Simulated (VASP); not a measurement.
Set up this calculation in VASP 6.6.1, as the native input.

| Property | Result |
| --- | --- |
| Task | single point |
| Functional | PBE |
| Potentials or basis | VASP PAW PBE potentials, release 64 (Al, N) |
| Cutoff | 600 eV |
| k mesh | 12 × 12 × 12 |
| Occupations | gaussian, width 0.1 eV |
| Spin | no spin polarisation |
| Dipole correction | no |
| Further INCAR settings | ALGO = Normal; EDIFF = 1e-06; NBANDS = 15 |

The structure of Al3N lies in POSCAR:

```
Al3N
1.0
    4.0091156240      0.0000000000      0.0000000000
    0.0000000000      4.0091156240      0.0000000000
    0.0000000000      0.0000000000      4.0091156240
Al N
3 1
Direct
    0.5000000000      0.0000000000      0.0000000000
    0.0000000000      0.5000000000      0.0000000000
    0.0000000000      0.0000000000      0.5000000000
    0.0000000000      0.0000000000      0.0000000000
```

One way to write it, as run:

INCAR

```
ALGO = Normal
EDIFF = 1E-6
ENCUT = 600
GGA = PE
GGA_COMPAT = F
ISIF = 2
ISMEAR = 0
LASPH = T
LCHARG = T
LELF = T
LREAL = F
LVHAR = T
LWAVE = F
NBANDS = 15
NELM = 120
PREC = Accurate
SIGMA = 0.1
```

KPOINTS

```
k-points
0
Gamma
  12 12 12
```

Potentials or basis: VASP PAW PBE potentials, release 64 (Al, N).

The run is started by

```console
$ cat potpaw_PBE.64/Al/POTCAR potpaw_PBE.64/N/POTCAR > POTCAR
$ mpirun -np 1 vasp_std > vasp.out
```

It gave:

```yaml
Pressure: -0.1 GPa
Band_gap_on_the_k_mesh: zero (bands 7 and 8 overlap by 1.57 eV)
```

It took 51 s on 1 thread of Intel Xeon 8481C, with other jobs on the host, peak memory 0.22 GiB.
